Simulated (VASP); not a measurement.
A run of VASP 6.6.1 is set up as follows.

Contents of INCAR:

```
SYSTEM = CuI
ALGO = Normal
EDIFF = 1E-6
ENCUT = 520
GGA = PE
ISIF = 2
ISMEAR = -1
LASPH = .True.
LCHARG = .False.
LREAL = .False.
LWAVE = .False.
NBANDS = 26
NELM = 80
PREC = Accurate
SIGMA = 0.05
```

The input KPOINTS:

```
k-points
0
Gamma
  7 7 7
  0 0 0
```

The input POSCAR:

```
CuI
1.0
    2.2074159194      1.2744521753      6.8377690325
   -2.2074159194      1.2744521753      6.8377690325
    0.0000000000     -2.5489043505      6.8377690325
I Cu
2 2
Direct
    0.5005020000      0.5095090000      0.4925390000
   -0.0132280000     -0.0011330000      0.0096550000
    0.8749650000      0.8697280000      0.8845480000
    0.1271270000      0.1238390000      0.1162370000
```

Potentials or basis: VASP PAW PBE potentials, release 64 (I, Cu).

Run with:

```sh
$ cat potpaw_PBE.64/I/POTCAR potpaw_PBE.64/Cu/POTCAR > POTCAR
$ mpirun -np 1 vasp_std > vasp.out
```

Q: What does it give for the largest force?

A: 0.251 eV/Å.

Q: Estimate the band gap on the k mesh.

A: 0.03 eV.

Q: Predict the pressure.

A: 0.8 GPa.

Forces in eV/Å, atoms in the order of the input:
```
I    0.035 -0.105 -0.108
I   -0.027 -0.004  0.250
Cu  -0.002  0.094 -0.065
Cu  -0.007  0.014 -0.077
```

Caveat: the cell differs from its parent crystal (atoms moved at random); the smearing spreads over this small gap; semilocal functionals underestimate gaps, and a narrow one can read as zero; spin-orbit coupling is left out, which moves the levels of the heavy elements. A k mesh can miss the band edges.

Time and hardware: the PBE single point behind this (4 atoms in its input) took 15 min of wall time on one MPI rank of AMD EPYC 9R45 (Zen 5). The host was shared with other jobs.
